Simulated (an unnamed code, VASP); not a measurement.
## One calculation of SnS2, two programs

```
S Sn
1.0
     3.73800    0.00000    0.00000
    -1.86900    3.23720    0.00000
     0.00000    0.00000   31.91554
S Sn
2 1
Direct
  0.00000 0.00000 0.45109
  0.66667 0.33333 0.54894
  0.33333 0.66667 0.50001
```

Alike in both runs: task single point; functional PBE; dispersion D3(BJ); k mesh 9 × 9 × 1; occupations gaussian, width 0.02 eV; no spin polarisation.

|  | VASP | unnamed code |
| --- | --- | --- |
| version | VASP 6.6.1 | unnamed code |
| potentials or method | VASP PAW PBE potentials, release 64 (S, Sn_d), cutoff 400 eV | scalar-relativistic, plane waves, PAW |
| valence electrons in the cell | 26 | 26 |

```csv
,VASP,unnamed code,unnamed code less VASP
gap on the k mesh at the Fermi level (eV),1.33,1.33,+0.001
least direct gap on the mesh (eV),1.59,1.60,+0.001
rms of the force components (eV/Å),0.455,0.453,-0.0023
```

The unnamed code's warnings: structure snapped to symmetry.

How long it took:

|  | VASP | unnamed code |
| --- | --- | --- |
| wall time | not given | 5.2 s |
| run on | 1 core | 1 thread |
| processor | Intel Xeon 6975P-C (Granite Rapids) | Intel Xeon Platinum 8488C (Sapphire Rapids) |
| launch command | `mpirun -np 1 vasp_std > vasp.out` | `dft run input.yaml --threads 1 --pin off --max-ram 3072MiB --backend cpu --events-out ev --progress --plain --runs-dir out` |

Each run was timed once on a shared host, so it is rough. A run may also have computed things that aren't shown. The unnamed code was a development build. These times show the scale of the cost.
